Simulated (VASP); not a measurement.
# ZnSe: single point with PBEsol

The system is ZnSe.

```
CELL_PARAMETERS angstrom
0.04649 2.84969 2.84969
2.84969 0.04649 2.84969
2.84969 2.84969 0.04649
ATOMIC_POSITIONS crystal
Zn 0.00138 0.00138 0.00138
Se 0.24862 0.24862 0.24862
```

| Property | Result |
| --- | --- |
| Program | VASP 6.6.1 |
| Task | single point |
| Functional | PBEsol |
| Potentials or basis | VASP PAW PBE potentials, release 64 (Zn, Se) |
| Cutoff | 500 eV |
| k mesh | 9 × 9 × 9 |
| Occupations | gaussian, width 0.01 eV |
| Spin | no spin polarisation |
| Dipole correction | no |
| Further INCAR settings | ALGO = Normal; EDIFF = 1e-06; NBANDS = 16 |

The pressure is -0.4 GPa and the band gap on the k mesh is 1.14 eV.

Stress tensor (GPa, compression positive):
```
-0.40 -0.66 -0.66
-0.66 -0.40 -0.66
-0.66 -0.66 -0.40
```

Levels at points of the mesh, in eV from the valence-band top:
```csv
k point,band 5,band 6,band 7,band 8,band 9,band 10,band 11,band 12,band 13,band 14
"(0.00, 0.00, 0.00)",-6.26,-6.26,-0.15,0.00,0.00,1.14,5.50,5.78,5.78,9.73
```

Run time: 85 s on 1 thread of Intel Xeon 8259CL, with other jobs on the host, peak memory 0.21 GiB.

Caveat: the PAW data sets were made with another functional, which shifts forces and pressure a little.
